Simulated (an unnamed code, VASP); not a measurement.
**Two plane-wave programs on Mn**

```xyz
2
Lattice="3.1433 0.0000 0.0000 0.0000 3.1433 0.0000 0.0000 0.0000 3.1433" Properties=species:S:1:pos:R:3 pbc="T T T"
Mn    0.0000    0.0000    0.0000
Mn    1.5717    1.5717    1.5717
```

Alike in both runs: task single point; functional r2SCAN; k mesh 11 × 11 × 11; occupations fermi-dirac, width 0.05 eV; collinear spin.

|  | VASP | unnamed code |
| --- | --- | --- |
| version | VASP 6.6.1 | unnamed code |
| potentials or method | VASP PAW PBE potentials, release 64 (Mn_pv) | plane waves (500 eV) with PAW, scalar-relativistic |
| plane-wave cutoff (eV) | 520 | 500 |
| valence electrons in the cell | 26 | 30 |

```csv
,VASP,unnamed code,unnamed code less VASP
pressure (GPa),-2.8,-3.0,-0.14
net moment per atom (μB),0.00,0.00,0.000
size of the moment on the site where the two differ most (μB),3.92,3.92,+0.002
```

VASP's potentials were made for PBE, not for r2SCAN. Site moments also hang on the region over which each program counts them. The functional is the same, so the differences come from potentials, cutoffs and numerics. VASP's potentials hold 26 valence electrons a cell and the unnamed code's 30, so a difference there can come from the potentials and not from the codes. The unnamed code's warnings: stability check not made.

Run times:

|  | VASP | unnamed code |
| --- | --- | --- |
| wall time | not given | 9.8 s |
| run on | 1 core | 1 thread |
| processor | Intel Xeon 6975P-C (Granite Rapids) | Intel Xeon Platinum 8259CL (Skylake/Cascade Lake) |
| launch command | `mpirun -np 1 vasp_std > vasp.out` | `dft run input.yaml --threads 1 --pin off --max-ram 3584MiB --backend cpu --events-out ev --progress --plain --runs-dir out` |

Each time is that of a single run on a host shared with other jobs, which can slow it. A run may also have computed things that aren't shown. The unnamed code was a development build.
